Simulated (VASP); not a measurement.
# NaMo6S8 (R-3) in VASP: single point with r2SCAN

Aim: the single point of NaMo6S8 with r2SCAN.

Everything below comes from runs of VASP 6.6.1. Logs are shortened: lines on timing, memory, paths and dates and some standing lists are left out, and cuts for length are marked.

## (1) The cell of the first run

It takes space group R-3 (No. 148, trigonal). The conventional cell has a = 9.267 Å, b = 9.267 Å, c = 11.343 Å, α = 90.00°, β = 90.00°, γ = 120.00°. Mo (site symmetry 1) has 5 S at 2.49 to 2.64 Å and 5 Mo at 2.62 to 3.34 Å within 3.4 Å. Within 3.4 Å of Na (site symmetry -3) lie 8 S at 2.60 to 3.04 Å. Within 4.3 Å of S (site symmetry 1) lie 5 Mo at 2.51 to 4.26 Å and 1 Na at 3.04 Å and 11 S at 3.32 to 4.04 Å. S (site symmetry 3) has 3 Mo at 2.49 Å and 1 Na at 2.60 Å and 6 S at 3.32 to 3.45 Å within 3.5 Å.

## (2) Single point, r2SCAN

The input, POSCAR:

```
NaMo6S8
1.0
    4.6335678400      2.6751929900      3.7809467700
   -4.6335678400      2.6751929900      3.7809467700
    0.0000000000     -5.3503869900      3.7809467700
Mo Na S
6 1 8
Direct
    0.4154000000      0.5592000000      0.2329000000
    0.2329000000      0.4154000000      0.5592000000
    0.5592000000      0.2329000000      0.4154000000
    0.5846000000      0.4408000000      0.7671000000
    0.7671000000      0.5846000000      0.4408000000
    0.4408000000      0.7671000000      0.5846000000
    0.0000000000      0.0000000000      0.0000000000
    0.7559000000      0.3755000000      0.1187000000
    0.1187000000      0.7559000000      0.3755000000
    0.3755000000      0.1187000000      0.7559000000
    0.2441000000      0.6245000000      0.8813000000
    0.8813000000      0.2441000000      0.6245000000
    0.6245000000      0.8813000000      0.2441000000
    0.2288000000      0.2288000000      0.2288000000
    0.7712000000      0.7712000000      0.7712000000
```

The input, INCAR.step1:

```
ALGO     = Normal         # electronic algorithm
EDIFF    = 1E-4           # SCF threshold, eV
ENCUT    = 520            # plane-wave cutoff, eV
GGA      = PE             # functional
ISMEAR   = -1             # smearing method
LASPH    = T              # aspherical terms in the spheres
LCHARG   = F              # write CHGCAR
LREAL    = Auto         
LWAVE    = T              # write WAVECAR
NBANDS   = 82             # bands
NELM     = 60             # most SCF steps
PREC     = Accurate       # precision mode
SIGMA    = 0.1            # smearing width, eV
```

The input, INCAR.step2:

```
ALGO     = Normal         # electronic algorithm
EDIFF    = 1E-7           # SCF threshold, eV
ENCUT    = 520            # plane-wave cutoff, eV
ISIF     = 2              # what is computed and relaxed
ISMEAR   = -1             # smearing method
ISTART   = 1            
LASPH    = T              # aspherical terms in the spheres
LCHARG   = F              # write CHGCAR
LMIXTAU  = T            
LREAL    = Auto         
LWAVE    = F              # write WAVECAR
METAGGA  = R2SCAN         # meta-GGA
NBANDS   = 82             # bands
NELM     = 60             # most SCF steps
PREC     = Accurate       # precision mode
SIGMA    = 0.1            # smearing width, eV
```

The input, KPOINTS:

```
k-points
0
Gamma
  5 5 5
```

Potentials or basis: VASP PAW PBE potentials, release 64 (Mo_sv, Na_pv, S).

The run is started by

```console
cat potpaw_PBE.64/Mo_sv/POTCAR potpaw_PBE.64/Na_pv/POTCAR potpaw_PBE.64/S/POTCAR > POTCAR
cp INCAR.step1 INCAR
mpirun -np 1 vasp_std > vasp.out
cp INCAR.step2 INCAR
mpirun -np 1 vasp_std > vasp.out
```

OUTCAR:

```text
EDIFF = 1E-7
   ENCUT = 520
   ISIF = 2
   ISMEAR = -1
   ISTART = 1
   LASPH = T
   LREAL = Auto
   METAGGA = R2SCAN
   NELM = 60
   PREC = Accurate

 ion  position               nearest neighbor table
   1  0.415  0.559  0.233-  14 2.49   9 2.51  13 2.52  11 2.60   3 2.62   2 2.62   8 2.64   5 2.68
                             6 2.68   4 3.34
   2  0.233  0.415  0.559-  14 2.49  10 2.51  11 2.52  12 2.60   3 2.62   1 2.62   9 2.64   4 2.68
                             6 2.68   5 3.34
   3  0.559  0.233  0.415-  14 2.49   8 2.51  12 2.52  13 2.60   2 2.62   1 2.62  10 2.64   5 2.68
                             4 2.68   6 3.34
   4  0.585  0.441  0.767-  15 2.49  12 2.51  10 2.52   8 2.60   6 2.62   5 2.62  11 2.64   2 2.68
                             3 2.68   1 3.34
   5  0.767  0.585  0.441-  15 2.49  13 2.51   8 2.52   9 2.60   6 2.62   4 2.62  12 2.64   1 2.68
                             3 2.68   2 3.34
   6  0.441  0.767  0.585-  15 2.49  11 2.51   9 2.52  10 2.60   5 2.62   4 2.62  13 2.64   2 2.68
                             1 2.68   3 3.34
   7  0.000  0.000  0.000-  14 2.60  15 2.60
   8  0.756  0.376  0.119-   3 2.51   5 2.52   4 2.60   1 2.64
   9  0.119  0.756  0.376-   1 2.51   6 2.52   5 2.60   2 2.64
  10  0.376  0.119  0.756-   2 2.51   4 2.52   6 2.60   3 2.64
  11  0.244  0.624  0.881-   6 2.51   2 2.52   1 2.60   4 2.64
  12  0.881  0.244  0.624-   4 2.51   3 2.52   2 2.60   5 2.64
  13  0.624  0.881  0.244-   5 2.51   1 2.52   3 2.60   6 2.64
  14  0.229  0.229  0.229-   3 2.49   1 2.49   2 2.49   7 2.60
  15  0.771  0.771  0.771-   6 2.49   4 2.49   5 2.49   7 2.60

  LATTYP: Found a trigonal (rhomboedric) cell.
 ALAT       =     6.5515011211
 COS(alpha) =    -0.0004131878

  Lattice vectors:

 A1 = (   4.6335678400,   2.6751929900,   3.7809467700)
 A2 = (  -4.6335678400,   2.6751929900,   3.7809467700)
 A3 = (   0.0000000000,  -5.3503869900,   3.7809467700)

Analysis of symmetry for initial positions (statically):
=====================================================================
 Subroutine PRICEL returns:
 Original cell was already a primitive cell.

 Routine SETGRP: Setting up the symmetry group for a
 trigonal (rhombohedral) supercell.

 Subroutine GETGRP returns: Found  6 space group operations
 (whereof  6 operations were pure point group operations)
 out of a pool of 12 trial point group operations.

The static configuration has the point symmetry S_6 .

Analysis of symmetry for dynamics (positions and initial velocities):
=====================================================================
 Subroutine PRICEL returns:
 Original cell was already a primitive cell.

 Routine SETGRP: Setting up the symmetry group for a
 trigonal (rhombohedral) supercell.

 Subroutine GETGRP returns: Found  6 space group operations
 (whereof  6 operations were pure point group operations)
 out of a pool of 12 trial point group operations.

The dynamic configuration has the point symmetry S_6 .

 Subroutine INISYM returns: Found  6 space group operations
 (whereof  6 operations are pure point group operations),
 and found     1 'primitive' translations

----------------------------------------------------------------------------------------

                                     Primitive cell

  volume of cell :     281.2047

  direct lattice vectors                    reciprocal lattice vectors
     4.633567840  2.675192990  3.780946770     0.107908208  0.062300793  0.088161345
    -4.633567840  2.675192990  3.780946770    -0.107908208  0.062300793  0.088161345
     0.000000000 -5.350386990  3.780946770     0.000000000 -0.124601587  0.088161329

  length of vectors
     6.551501121  6.551501121  6.551503600     0.152636801  0.152636801  0.152636743

  position of ions in fractional coordinates (direct lattice)
     0.415400000  0.559200000  0.232900000
     0.232900000  0.415400000  0.559200000
     0.559200000  0.232900000  0.415400000
     0.584600000  0.440800000  0.767100000
     0.767100000  0.584600000  0.440800000
     0.440800000  0.767100000  0.584600000
[... 37 lines left out ...]

  Cartesian coordinates                     Fractional coordinates (reciprocal lattice)
     0.021581642  0.012460159  0.017632269     0.200000000  0.000000000  0.000000000
    -0.021581642  0.012460159  0.017632269     0.000000000  0.200000000  0.000000000
     0.000000000 -0.024920317  0.017632266     0.000000000  0.000000000  0.200000000

  Length of vectors
     0.030527360  0.030527360  0.030527349

  Shift w.r.t. Gamma in fractional coordinates (k-lattice)
     0.000000000  0.000000000  0.000000000

 Subroutine IBZKPT returns following result:
 ===========================================

 Found     23 irreducible k-points:

 Following reciprocal coordinates:
            Coordinates               Weight
  0.000000  0.000000  0.000000      1.000000
  0.200000  0.000000  0.000000      6.000000
  0.400000 -0.000000  0.000000      6.000000
  0.200000  0.200000  0.000000      6.000000
  0.400000  0.200000  0.000000      6.000000
 -0.400000 -0.000000 -0.200000      6.000000
[... 15 lines left out ...]
  0.400000  0.400000  0.400000      2.000000
 -0.400000  0.400000  0.400000      6.000000
   k-points           NKPTS =     23   k-points in BZ     NKDIM =     23   number of bands    NBANDS=     82
   number of dos      NEDOS =    301   number of ions     NIONS =     15
   total plane-waves  NPLWV = 125000
   dimension x,y,z NGX =    50 NGY =   50 NGZ =   50
   dimension x,y,z NGXF=   100 NGYF=  100 NGZF=  100
   ions per type =               6   1   8
   NGX,Y,Z   is equivalent  to a cutoff of  12.69, 12.69, 12.69 a.u.
   NGXF,Y,Z  is equivalent  to a cutoff of  25.38, 25.38, 25.38 a.u.
 SYSTEM =  unknown system
   PREC   = accura    normal or accurate (medium, high low for compatibility)
   ISTART =      1    job   : 0-new  1-cont  2-samecut
   ICHARG =      0    charge: 1-file 2-atom 10-const
   ISPIN  =      1    spin polarized calculation?
   LNONCOLLINEAR =      F non collinear calculations
   LSORBIT =      F    spin-orbit coupling
   LASPH  =      T    aspherical Exc in radial PAW
   ENCUT  =  520.0 eV  38.22 Ry    6.18 a.u.  12.18 12.18 12.18*2*pi/ulx,y,z
   NELM   =     60;   NELMIN=  2; NELMDL=  0     # of ELM steps
   EDIFF  = 0.1E-06   stopping-criterion for ELM
   LREAL  =      T    real-space projection
   EDIFFG = 0.1E-05   stopping-criterion for IOM
   NSW    =      0    number of steps for IOM
   IBRION =     -1    ionic relax: 0-MD 1-quasi-New 2-CG
   NFREE  =      0    steps in history (QN), initial steepest desc. (CG)
   ISIF   =      2    stress and relaxation
   ISYM   =      2    0-nonsym 1-usesym 2-fastsym
   POTIM  = 0.5000    time-step for ionic-motion
   TEBEG  =    0.0;   TEEND  =   0.0 temperature during run
   PSTRESS=    0.0 pullay stress
   NELECT =     139.0000    total number of electrons
   NUPDOWN=      -1.0000    fix difference up-down
   EMIN   =  10.00;   EMAX   =-10.00  energy-range for DOS
   EFERMI =   0.00;   METHOD = LEGACY
   ISMEAR =    -1;   SIGMA  =   0.10  broadening in eV -4-tet -1-fermi 0-gaus
   EFERMI_NEDOS =   21; number of points for ismear=-14 and -15
   IALGO  =     38    algorithm
   IMIX   =      4    mixing-type and parameters
     AMIX     =   0.40;   BMIX     =  1.00
     AMIX_MAG =   1.60;   BMIX_MAG =  1.00
  volume/ion in A,a.u.               =      18.75       126.51
  Fermi-wavevector in a.u.,A,eV,Ry     =   1.294411  2.446082 22.796566  1.675500
  Thomas-Fermi vector in A             =   2.425996
   LORBIT       =      0    0 simple, 1 ext, 2 COOP (PROOUT), +10 PAW based schemes
   METAGGA = R2SCAN    functional components
   LHFCALC =     F    Hartree Fock is set to
   AEXX    =    0.0000 exact exchange contribution
   IVDW    =     0    specifies the selected vdW correction
   LEPSILON=     F    determine dielectric tensor
   LRPA    =     F    only Hartree local field effects (RPA)
 non-spin polarized calculation
  energy-cutoff  :      520.00
  volume of cell :      281.20
 maximum number of plane-waves:      7592
 NGX is ok and might be reduce to    50
   NGX = 25   NGY = 25   NGZ = 25

 number of electron     139.0000010 magnetization

 Free energy of the ion-electron system (eV)
  ---------------------------------------------------
  ext. energy  EPLUGINS =         0.00000000
  ---------------------------------------------------
  free energy    TOTEN  =      -236.54988446 eV

  energy without entropy =     -236.28098372  energy(sigma->0) =     -236.41543409

 E-fermi :   6.3850     XC(G=0): -11.2796

 val. band max:        6.3794913132   @ k =   0.4000   0.2000   0.0000
 cond. band min:       6.3928921009   @ k =  -0.2000   0.2000   0.0000
 fundamental gap:      0.0134007876
 Fermi energy:         6.3849675580

 k-point     1 :       0.0000    0.0000    0.0000
  band No.  band energies     occupation
      1     -56.3602      2.00000
      2     -56.1994      2.00000
      3     -56.1698      2.00000
      4     -56.1698      2.00000
      5     -56.0976      2.00000
      6     -56.0976      2.00000
[... 1921 lines left out ...]
     80       9.3360      0.00000
     81       9.3810      0.00000
 [bands above 81 left out]

------------------------ aborting loop because EDIFF is reached ----------------------------------------

  FORCE on cell =-STRESS in cart. coord.  units (eV):
  Direction    XX          YY          ZZ          XY          YZ          ZX
  --------------------------------------------------------------------------------------
  -------------------------------------------------------------------------------------
  Total       -7.8625859     -7.8625958     -7.7681681      0.0000008      0.0000007      0.0000000
  in kB      -44.7974685    -44.7975249    -44.2595186      0.0000044      0.0000039      0.0000000
  external PRESSURE =     -44.6181707 kB  Pullay stress =       0.0000000 kB

 VOLUME and BASIS-vectors are now :
 -----------------------------------------------------------------------------
  energy-cutoff  :      520.00
  volume of cell :      281.20
      direct lattice vectors                 reciprocal lattice vectors
     4.633567840  2.675192990  3.780946770     0.107908208  0.062300793  0.088161345
    -4.633567840  2.675192990  3.780946770    -0.107908208  0.062300793  0.088161345
     0.000000000 -5.350386990  3.780946770     0.000000000 -0.124601587  0.088161329

 POSITION                                       TOTAL-FORCE (eV/Angst)
 -----------------------------------------------------------------------------------
     -0.66631      1.36114      4.56549        -0.092126      0.465653     -0.549962
     -0.84563     -1.25761      4.56549        -0.357204     -0.312610     -0.549962
      1.51193     -0.10353      4.56549         0.449330     -0.153043     -0.549962
      0.66631     -1.36114      6.77735         0.092126     -0.465653      0.549962
      0.84563      1.25761      6.77735         0.357204      0.312610      0.549962
     -1.51193      0.10353      6.77735        -0.449330      0.153043      0.549962
      0.00000      0.00000      0.00000        -0.000000     -0.000000     -0.000000
      1.76261      2.39162      4.72656        -1.198044     -0.973378      0.278806
     -2.95251      0.33065      4.72656         1.441991     -0.550848      0.278806
      1.18990     -2.72228      4.72656        -0.243947      1.524226      0.278806
     -1.76261     -2.39162      6.61628         1.198044      0.973378     -0.278806
      2.95251     -0.33065      6.61628        -1.441991      0.550848     -0.278806
     -1.18990      2.72228      6.61628         0.243947     -1.524226     -0.278806
      0.00000     -0.00000      2.59524        -0.000000     -0.000000      2.193741
      0.00000     -0.00000      8.74760        -0.000000      0.000000     -2.193741
 -----------------------------------------------------------------------------------
    total drift:                               -0.000000      0.000000     -0.000000

  FREE ENERGIE OF THE ION-ELECTRON SYSTEM (eV)
  ---------------------------------------------------
  free  energy   TOTEN  =      -236.5498844575 eV

  energy  without entropy=     -236.2809837197  energy(sigma->0) =     -236.41543409
```

Run time: 74 min. Hardware: 1 thread of Oxide Virtual Turin-like, shared host; peak memory 0.57 GiB.

What came out:

```yaml
Free_energy: -236.5499 eV
Pressure: -4.5 GPa
Largest_force: 2.194 eV/Å
Band_gap_on_the_k_mesh: zero (an odd number of electrons rules out a gap without spin polarisation)
```

Forces in eV/Å, atoms in the order of the input:
```
Mo  -0.092  0.466 -0.550
Mo  -0.357 -0.313 -0.550
Mo   0.449 -0.153 -0.550
Mo   0.092 -0.466  0.550
Mo   0.357  0.313  0.550
Mo  -0.449  0.153  0.550
Na   0.000  0.000  0.000
S   -1.198 -0.973  0.279
S    1.442 -0.551  0.279
S   -0.244  1.524  0.279
S    1.198  0.973 -0.279
S   -1.442  0.551 -0.279
S    0.244 -1.524 -0.279
S    0.000  0.000  2.194
S    0.000  0.000 -2.194
```

Levels at points of the mesh, in eV from the Fermi level:
```tsv
k point	band 65	band 66	band 67	band 68	band 69	band 70	band 71	band 72	band 73	band 74
(0.00, 0.00, 0.00)	-0.85	-0.85	-0.47	-0.12	-0.12	0.03	0.03	2.03	2.25	2.25
```

Caveat: the cell stands under tension; the PAW data sets were made with another functional, which shifts forces and pressure a little; an odd number of electrons without spin polarisation forces a metal; a magnetic or distorted state may lie lower.
